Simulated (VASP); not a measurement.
# Mg (Fm-3m) in VASP: a series of runs

The runs below take Mg through single point, relaxation of cell and atoms, with PBEsol.

Everything below comes from runs of VASP 6.6.1. Logs are shortened: lines on timing, memory, paths and dates and some standing lists are left out, and cuts for length are marked.

## Step 1: The cell of the first run

The structure is cubic, space group Fm-3m (No. 225). Conventional cell: a = 4.492 Å, b = 4.492 Å, c = 4.492 Å, α = 90.00°, β = 90.00°, γ = 90.00°. Within 4.2 Å of Mg (site symmetry m-3m) lie 12 Mg at 3.18 Å.

This isn't the form of Mg at room conditions, which is hcp.

## Step 2: Single point, PBEsol

The input, INCAR:

```
SYSTEM = Mg
PREC = Accurate
ENCUT = 600
EDIFF = 1E-6
ISMEAR = 1
SIGMA = 0.1
LREAL = .False.
LASPH = .True.
NELM = 120
ALGO = Normal
ISIF = 2
LWAVE = .False.
LCHARG = .False.
GGA = PS
NBANDS = 7
GGA_COMPAT = .False.
```

The input, KPOINTS:

```
Automatic mesh
0
Gamma
  7 7 7
  0 0 0
```

The input, POSCAR:

```
Mg
1.0
    0.0000000000      2.2460352129      2.2460352129
    2.2460352129      0.0000000000      2.2460352129
    2.2460352129      2.2460352129      0.0000000000
Mg
1
Direct
    0.0000000000      0.0000000000      0.0000000000
```

Potentials or basis: VASP PAW PBE potentials, release 64 (Mg).

Command:

```console
$ cat potpaw_PBE.64/Mg/POTCAR > POTCAR
$ mpirun -np 1 vasp_std > vasp.out
```

OUTCAR:

```text
SYSTEM = Mg
   PREC = Accurate
   ENCUT = 600
   EDIFF = 1E-6
   ISMEAR = 1
   LREAL = .False.
   LASPH = .True.
   NELM = 120
   ISIF = 2
   GGA = PS

 ion  position               nearest neighbor table
   1  0.000  0.000  0.000-

  LATTYP: Found a face centered cubic cell.
 ALAT       =     4.4920704258

  Lattice vectors:

 A1 = (   0.0000000000,   2.2460352129,   2.2460352129)
 A2 = (   2.2460352129,   0.0000000000,   2.2460352129)
 A3 = (   2.2460352129,   2.2460352129,   0.0000000000)

Analysis of symmetry for initial positions (statically):
=====================================================================
 Subroutine PRICEL returns:
 Original cell was already a primitive cell.

 Routine SETGRP: Setting up the symmetry group for a
 face centered cubic supercell.

 Subroutine GETGRP returns: Found 48 space group operations
 (whereof 48 operations were pure point group operations)
 out of a pool of 48 trial point group operations.

The static configuration has the point symmetry O_h .

Analysis of symmetry for dynamics (positions and initial velocities):
=====================================================================
 Subroutine PRICEL returns:
 Original cell was already a primitive cell.

 Routine SETGRP: Setting up the symmetry group for a
 face centered cubic supercell.

 Subroutine GETGRP returns: Found 48 space group operations
 (whereof 48 operations were pure point group operations)
 out of a pool of 48 trial point group operations.

The dynamic configuration has the point symmetry O_h .

 Subroutine INISYM returns: Found 48 space group operations
 (whereof 48 operations are pure point group operations),
 and found     1 'primitive' translations

----------------------------------------------------------------------------------------

                                     Primitive cell

  volume of cell :      22.6610

  direct lattice vectors                    reciprocal lattice vectors
     0.000000000  2.246035213  2.246035213    -0.222614497  0.222614497  0.222614497
     2.246035213  0.000000000  2.246035213     0.222614497 -0.222614497  0.222614497
     2.246035213  2.246035213  0.000000000     0.222614497  0.222614497 -0.222614497

  length of vectors
     3.176373460  3.176373460  3.176373460     0.385579620  0.385579620  0.385579620

  position of ions in fractional coordinates (direct lattice)
     0.000000000  0.000000000  0.000000000

  ion indices of the primitive-cell ions
   primitive index   ion index
                 1           1
[... 68 lines left out ...]
   LREAL  =      F    real-space projection
   EDIFFG = 0.1E-04   stopping-criterion for IOM
   NSW    =      0    number of steps for IOM
   IBRION =     -1    ionic relax: 0-MD 1-quasi-New 2-CG
   NFREE  =      0    steps in history (QN), initial steepest desc. (CG)
   ISIF   =      2    stress and relaxation
   ISYM   =      2    0-nonsym 1-usesym 2-fastsym
   POTIM  = 0.5000    time-step for ionic-motion
   TEBEG  =    0.0;   TEEND  =   0.0 temperature during run
   PSTRESS=    0.0 pullay stress
   NELECT =       2.0000    total number of electrons
   NUPDOWN=      -1.0000    fix difference up-down
   EMIN   =  10.00;   EMAX   =-10.00  energy-range for DOS
   EFERMI =   0.00;   METHOD = LEGACY
   ISMEAR =     1;   SIGMA  =   0.10  broadening in eV -4-tet -1-fermi 0-gaus
   EFERMI_NEDOS =   21; number of points for ismear=-14 and -15
   IALGO  =     38    algorithm
   IMIX   =      4    mixing-type and parameters
     AMIX     =   0.40;   BMIX     =  1.00
     AMIX_MAG =   1.60;   BMIX_MAG =  1.00
  volume/ion in A,a.u.               =      22.66       152.92
  Fermi-wavevector in a.u.,A,eV,Ry     =   0.728884  1.377391  7.228388  0.531272
  Thomas-Fermi vector in A             =   1.820468
   LORBIT       =      0    0 simple, 1 ext, 2 COOP (PROOUT), +10 PAW based schemes
   GGA     = PS    functional components
   LHFCALC =     F    Hartree Fock is set to
   AEXX    =    0.0000 exact exchange contribution
   IVDW    =     0    specifies the selected vdW correction
   LEPSILON=     F    determine dielectric tensor
   LRPA    =     F    only Hartree local field effects (RPA)
 non-spin polarized calculation
 Methfessel and Paxton  Order N= 1 SIGMA  =   0.10
  energy-cutoff  :      600.00
  volume of cell :       22.66
 maximum number of plane-waves:       769
 NGX is ok and might be reduce to    28

 number of electron       2.0000000 magnetization

 Free energy of the ion-electron system (eV)
  ---------------------------------------------------
  ext. energy  EPLUGINS =         0.00000000
  ---------------------------------------------------
  free energy    TOTEN  =        -1.73508677 eV

  energy without entropy =       -1.73422199  energy(sigma->0) =       -1.73479851

 E-fermi :   2.7448     XC(G=0):  -8.5747

 val. band max:        2.6974704015   @ k =  -0.4286   0.4286   0.0000
 cond. band min:       2.7806775180   @ k =   0.4286   0.0000   0.0000
 fundamental gap:      0.0832071165
 Fermi energy:         2.7448273344

 k-point     1 :       0.0000    0.0000    0.0000
  band No.  band energies     occupation
      1      -4.3262      2.00000
      2      15.0733      0.00000
      3      15.0733      0.00000
      4      15.0733      0.00000
      5      17.0778      0.00000
      6      17.0778      0.00000
      7      17.0778      0.00000
[... 181 lines left out ...]
 k-point    20 :      -0.2857    0.4286    0.1429
  band No.  band energies     occupation
      1       3.2065     -0.00000
      2       3.7919     -0.00000
      3       5.0243      0.00000
      4       7.7255      0.00000
      5      15.2959      0.00000
      6      19.2070      0.00000
      7      19.3802      0.00000

------------------------ aborting loop because EDIFF is reached ----------------------------------------

  FORCE on cell =-STRESS in cart. coord.  units (eV):
  Direction    XX          YY          ZZ          XY          YZ          ZX
  --------------------------------------------------------------------------------------
  -------------------------------------------------------------------------------------
  Total       -0.0059830     -0.0059830     -0.0059830      0.0000000     -0.0000000     -0.0000000
  in kB       -0.4230082     -0.4230082     -0.4230082      0.0000000     -0.0000000     -0.0000000
  external PRESSURE =      -0.4230082 kB  Pullay stress =       0.0000000 kB

 VOLUME and BASIS-vectors are now :
 -----------------------------------------------------------------------------
  energy-cutoff  :      600.00
  volume of cell :       22.66
      direct lattice vectors                 reciprocal lattice vectors
     0.000000000  2.246035213  2.246035213    -0.222614497  0.222614497  0.222614497
     2.246035213  0.000000000  2.246035213     0.222614497 -0.222614497  0.222614497
     2.246035213  2.246035213  0.000000000     0.222614497  0.222614497 -0.222614497

 POSITION                                       TOTAL-FORCE (eV/Angst)
 -----------------------------------------------------------------------------------
      0.00000      0.00000      0.00000         0.000000      0.000000      0.000000
 -----------------------------------------------------------------------------------
    total drift:                                0.000000     -0.000000     -0.000000

  FREE ENERGIE OF THE ION-ELECTRON SYSTEM (eV)
  ---------------------------------------------------
  free  energy   TOTEN  =        -1.7350867695 eV

  energy  without entropy=       -1.7342219898  energy(sigma->0) =       -1.73479851
```

OSZICAR:

```text
N       E                     dE             d eps       ncg     rms          rms(c)
DAV:   1    -0.111683412540E+01   -0.11168E+01   -0.75917E+02   301   0.206E+02
DAV:   2    -0.174248287999E+01   -0.62565E+00   -0.61129E+00   378   0.108E+01
DAV:   3    -0.174473876979E+01   -0.22559E-02   -0.22559E-02   392   0.744E-01
DAV:   4    -0.174474232334E+01   -0.35536E-05   -0.35540E-05   434   0.200E-02
DAV:   5    -0.174474232421E+01   -0.86663E-09   -0.57433E-09   357   0.274E-04    0.651E-01
DAV:   6    -0.173961763075E+01    0.51247E-02   -0.41475E-04   399   0.104E-01    0.414E-01
DAV:   7    -0.173508346107E+01    0.45342E-02   -0.16156E-03   343   0.190E-01    0.220E-02
DAV:   8    -0.173508659106E+01   -0.31300E-05   -0.10125E-05   413   0.190E-02    0.471E-03
DAV:   9    -0.173508676953E+01   -0.17847E-06   -0.40032E-07   392   0.251E-03
   1 F= -.17350868E+01 E0= -.17347985E+01  d E =-.864780E-03
```

Run time: 4 s. Hardware: 1 thread of Intel Xeon Platinum 8375C at 2.90GHz (Ice Lake), shared host; peak memory 0.15 GiB.

Results:

```
Free energy            : -1.7351 eV
Pressure               : 0.0 GPa
Band gap on the k mesh : zero (bands 1 and 2 overlap by 1.11 eV)
```

Caveat: the PAW data sets were made with another functional, which shifts forces and pressure a little.

## Step 3: Relaxation of cell and atoms, PBEsol

This run uses another cell than the first one, of 23.24 Å³/atom.

The input, INCAR:

```
SYSTEM = Mg
  PREC = Accurate
  ENCUT = 600
  EDIFF = 1E-7
  ISMEAR = 1
  SIGMA = 0.1
  LREAL = .FALSE.
  LASPH = .TRUE.
  NELM = 120
  ALGO = Normal
  ISIF = 3
  LWAVE = .FALSE.
  LCHARG = .FALSE.
  GGA = PS
  IBRION = 2
  NSW = 60
  EDIFFG = -0.01
  GGA_COMPAT = .FALSE.
  NELMIN = 4
```

The input, KPOINTS:

```
regular mesh
0
G
  7 7 7
  0 0 0
```

The input, POSCAR:

```
Mg
1.0
    0.0000000000      2.2650000000      2.2650000000
    2.2650000000      0.0000000000      2.2650000000
    2.2650000000      2.2650000000      0.0000000000
Mg
1
Direct
    0.0000000000      0.0000000000      0.0000000000
```

Potentials or basis: VASP PAW PBE potentials, release 64 (Mg).

Command:

```console
$ cat potpaw_PBE.64/Mg/POTCAR > POTCAR
$ mpirun -np 1 vasp_std > vasp.out
```

Run time: 6.5 s. Hardware: 1 thread of Intel Xeon Platinum 8375C at 2.90GHz (Ice Lake), shared host; peak memory 0.16 GiB.

The run converged. Its results:

- Free energy: -1.7351 eV
- Relaxed volume: 22.64 Å³/atom
- Relaxed cell: a = 3.175 Å, b = 3.175 Å, c = 3.175 Å, α = 60.00°, β = 60.00°, γ = 60.00°
- Space group after relaxing (to 0.1 Å): Fm-3m (No. 225)
- Energy gained by relaxing: 1.8 meV/atom
- Ionic steps: 3
- Pressure after relaxing: 0.0 GPa
- Band gap on the k mesh: zero (bands 1 and 2 overlap by 1.11 eV)

Step by step:
```tsv
step	energy change (eV)	largest force (eV/Å)	pressure (GPa)	volume (Å³)
1	0.0000	0.0000	-0.94	23.24
2	-0.0017	0.0000	-0.24	22.79
3	-0.0018	0.0000	-0.01	22.64
```

Final structure:
```cif
data_structure
_symmetry_space_group_name_H-M 'P 1'
_symmetry_Int_Tables_number 1
_cell_length_a 3.1753
_cell_length_b 3.1753
_cell_length_c 3.1753
_cell_angle_alpha 60.000
_cell_angle_beta 60.000
_cell_angle_gamma 60.000
_cell_volume 22.64
loop_
_atom_site_label
_atom_site_type_symbol
_atom_site_fract_x
_atom_site_fract_y
_atom_site_fract_z
_atom_site_occupancy
Mg1 Mg 0.00000 0.00000 0.00000 1
```

Levels at points of the mesh, in eV from the Fermi level:
```csv
k point,band 1,band 2,band 3,band 4,band 5
"(0.00, 0.00, 0.00)",-7.08,12.33,12.33,12.33,14.34
```

Caveat: the PAW data sets were made with another functional, which shifts forces and pressure a little.

## Step 4: Relaxation of cell and atoms, PBEsol, target pressure 20 GPa, at which the enthalpy is minimised

This run uses another cell than the first one, of 23.24 Å³/atom.

The input, INCAR:

```
SYSTEM = Mg
ALGO = Normal ; EDIFF = 1E-7
EDIFFG = -0.01 ; ENCUT = 600
GGA = PS ; GGA_COMPAT = .False.
IBRION = 2 ; ISIF = 3
ISMEAR = 1 ; LASPH = .True.
LCHARG = .False. ; LREAL = .False.
LWAVE = .False. ; NELM = 120
NELMIN = 4 ; NSW = 60
PREC = Accurate ; PSTRESS = 200.0
SIGMA = 0.1
```

The input, KPOINTS:

```
k-points
0
Gamma
  7 7 7
  0 0 0
```

POSCAR is that of step 3.

Command:

```console
$ cat potpaw_PBE.64/Mg/POTCAR > POTCAR
$ mpirun -np 1 vasp_std > vasp.out
```

It took 14 s on 1 thread of Intel Xeon Platinum 8375C at 2.90GHz (Ice Lake), shared host; peak memory 0.16 GiB.

It converged, with:

- Free energy: -1.4505 eV
- Relaxed volume: 16.82 Å³/atom
- Relaxed cell: a = 2.876 Å, b = 2.876 Å, c = 2.876 Å, α = 60.00°, β = 60.00°, γ = 60.00°
- Space group after relaxing (to 0.1 Å): Fm-3m (No. 225)
- Energy change on relaxing (the run minimises the enthalpy): +282.7 meV/atom
- Ionic steps: 6
- Pressure after relaxing: 20.0 GPa
- Band gap on the k mesh: zero (bands 1 and 2 overlap by 1.02 eV)

Step by step:
```
step  energy change (eV)  largest force (eV/Å)  pressure (GPa)  volume (Å³)
   1              0.0000                0.0000           -0.94        23.24
   2              0.7144                0.0000           40.50        14.45
   3              0.2789                0.0000           19.81        16.85
   4              0.2932                0.0000           20.53        16.73
   5              0.2773                0.0000           19.73        16.86
   6              0.2827                0.0000           20.00        16.82
```

Final structure:
```
Mg
1.0
     0.00000    2.03344    2.03344
     2.03344    0.00000    2.03344
     2.03344    2.03344    0.00000
Mg
1
Cartesian
  0.0000 0.0000 0.0000
```

Levels at points of the mesh, in eV from the Fermi level:
```tsv
k point	band 1	band 2	band 3	band 4	band 5
(0.00, 0.00, 0.00)	-8.50	14.28	14.28	14.28	17.07
```

Caveat: the cell is relaxed towards a set pressure, so the run minimises the enthalpy, not the energy; the volume moved by over 15 % at a fixed basis, so the end points are rough; the PAW data sets were made with another functional, which shifts forces and pressure a little.

## Step 5: The runs side by side

| task | cell | gap on the mesh (eV) | pressure (GPa) |
| --- | --- | --- | --- |
| single point | a = 3.176 Å, angles 60.0°, 1 atom | none | 0.0 |
| relaxation of cell and atoms | relaxed from a = 3.203 Å, angles 60.0°, 1 atom | none | 0.0 |
| relaxation of cell and atoms | relaxed to 20 GPa from a = 3.203 Å, angles 60.0°, 1 atom | none | 20.0 |

Alike in all rows: level PBEsol; potentials or basis VASP PAW PBE potentials, release 64 (Mg); no spin polarisation; k mesh 7 × 7 × 7; cutoff (eV) 600; smearing methfessel-paxton 0.1 eV.

Caveats: the PAW data sets were made with another functional, which shifts forces and pressure a little; the cell is relaxed towards a set pressure, so the run minimises the enthalpy, not the energy (at least some runs); the volume moved by over 15 % at a fixed basis, so the end points are rough (at least some runs).

Total energies depend on the potentials used, so only differences within one code and one set of settings carry meaning.

The gap in the log of VASP goes by the Fermi energy; the results here count the filled bands.